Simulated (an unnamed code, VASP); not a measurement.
## One calculation of SrCr, two programs

Contents of INCAR:

```
ALGO     = Normal         # electronic algorithm
EDIFF    = 1E-7           # SCF threshold, eV
EDIFFG   = -0.04          # ionic threshold
ENCUT    = 700            # plane-wave cutoff, eV
GGA      = PE             # functional
GGA_COMPAT= F            
IBRION   = 2              # ionic algorithm
ISIF     = 3              # what is computed and relaxed
ISMEAR   = 0              # smearing method
ISPIN    = 2              # spin polarisation
LASPH    = T              # aspherical terms in the spheres
LCHARG   = F              # write CHGCAR
LMAXMIX  = 4              # l up to which the mixer works
LORBIT   = 11             # projections on sites
LREAL    = F              # projectors in reciprocal space
LWAVE    = F              # write WAVECAR
MAGMOM   = 0 4.1          # initial moments
NELM     = 200            # most SCF steps
NELMIN   = 4            
NSW      = 90             # ionic steps
PREC     = Accurate       # precision mode
SIGMA    = 0.1            # smearing width, eV
```

The input KPOINTS:

```
k-points
0
Gamma
  6 6 4
```

File POSCAR:

```
SrCr
1.0
    3.2829202153      0.0000000000      0.0000000000
    0.0000000000      3.2829202153      0.0000000000
    0.0000000000      0.0000000000      4.3029704251
Sr Cr
1 1
Direct
    0.5000000000      0.5000000000      0.5000000000
    0.0000000000      0.0000000000      0.0000000000
```

Input for the unnamed code:

```yaml
crystal:
  lattice:
    - [3.2829202153, 0.0, 0.0]
    - [0.0, 3.2829202153, 0.0]
    - [0.0, 0.0, 4.3029704251]
  atoms:
    - { symbol: Sr, position: [0.5, 0.5, 0.5] }
    - { symbol: Cr, position: [0.0, 0.0, 0.0], spin: 4.1 }
basis:
  ecutwfc: 420
kpoints:
  mp_grid: { grid: [6, 6, 4] }
hamiltonian:
  xc: pbe
scf:
  occupations: { method: gaussian, width: 0.1 }
  lower_state_search: "off"
output:
  forces: true
  stress: true
  eigenvalues: true
  populations: true
magnetization:
  spin_polarized: true
relax:
  adjacent_minimum: "off"
  f_tol: 0.04
  max_steps: 70
  cell: { stress_tol: 0.4 }
```

Alike in both runs: task relaxation of cell and atoms; functional PBE; k mesh 6 × 6 × 4; occupations gaussian, width 0.1 eV; collinear spin.

```csv
,VASP,unnamed code
version,VASP 6.6.1,unnamed code
potentials or method,"VASP PAW PBE potentials, release 64 (Sr_sv, Cr_sv)","scalar-relativistic, plane waves, PAW"
plane-wave cutoff (eV),700,420
valence electrons in the cell,24,24
```

VASP gave:

| Property | Result |
| --- | --- |
| gap on the k mesh at the Fermi level, each at its own relaxed structure (eV) | none |
| net moment per atom (μB) | 2.49 |
| size of the moment on the site where the two differ most (μB) | 3.63 |
| relaxed volume (Å³/atom) | 32.32 |
| relaxed length of the cell vector where the two differ most in proportion (Å) | 3.995 |

**Question.** Which values does the unnamed code return?

**Answer.** gap on the k mesh at the Fermi level, each at its own relaxed structure (eV): none; net moment per atom (μB): 2.48; size of the moment on the site where the two differ most (μB): 4.41; relaxed volume (Å³/atom): 32.68; relaxed length of the cell vector where the two differ most in proportion (Å): 4.031.

Site moments also hang on the region over which each program counts them. A gap of «none» marks a metal or a gap that the smearing closes.

The k mesh is coarse, so the values compare programs but aren't converged. Noted on VASP's run: the volume moved by over 15 %.

How long it took:

- unnamed code: 35 s of wall time on 1 thread of an Intel Xeon Platinum 8488C (Sapphire Rapids), started by `dft run input.yaml --threads 1 --pin off --max-ram 2560MiB --backend cpu --events-out ev --progress --plain --runs-dir out`.

Each time is that of a single run on a shared host, so it is rough. The unnamed code's time covers its whole relaxation, of 10 steps. The unnamed code was a development build.
